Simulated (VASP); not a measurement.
Wanted: the native input for a VASP 6.6.1 run.

```
Task                   : single point
Functional             : PBEsol
Potentials or basis    : VASP PAW PBE potentials, release 64 (Rb_sv)
Cutoff                 : 500 eV
k mesh                 : 4 × 4 × 4
Occupations            : gaussian, width 0.1 eV
Spin                   : no spin polarisation
Dipole correction      : no
Further INCAR settings : ALGO = Normal; EDIFF = 1e-06; NBANDS = 10
```

The structure of Rb lies in POSCAR:

```
Rb
1.0
   -2.9349642379      2.9349642379      2.9349642379
    2.9349642379     -2.9349642379      2.9349642379
    2.9349642379      2.9349642379     -2.9349642379
Rb
1
Direct
    0.0000000000      0.0000000000      0.0000000000
```

This cell differs from its parent crystal: Cs replaced by Rb, lengths x 0.941, strained.

One way to write it, as run:

INCAR

```
  PREC = Accurate
  ENCUT = 500
  EDIFF = 1E-6
  ISMEAR = 0
  SIGMA = 0.1
  LREAL = False
  LASPH = True
  NELM = 120
  ALGO = Normal
  ISIF = 2
  LWAVE = False
  LCHARG = True
  GGA = PS
  LELF = True
  LVHAR = True
  NBANDS = 10
  GGA_COMPAT = False
```

KPOINTS

```
Automatic mesh
0
Gamma
  4 4 4
```

Potentials or basis: VASP PAW PBE potentials, release 64 (Rb_sv).

Command:

```console
$ cat potpaw_PBE.64/Rb_sv/POTCAR > POTCAR
$ mpirun -np 1 vasp_std > vasp.out
```

Results of the run:

```yaml
Pressure: -0.3 GPa
Band_gap_on_the_k_mesh: zero (an odd number of electrons rules out a gap without spin polarisation)
```

Caveat: the k points lie up to 0.38 Å⁻¹ apart, too coarse for converged energies and pressures of a metal; the cell differs from its parent crystal (Cs replaced by Rb, lengths x 0.941, strained); the PAW data sets were made with another functional, which shifts forces and pressure a little.

It took 14 s on 1 thread of Intel Xeon 8481C, with other jobs on the host, peak memory 0.22 GiB.
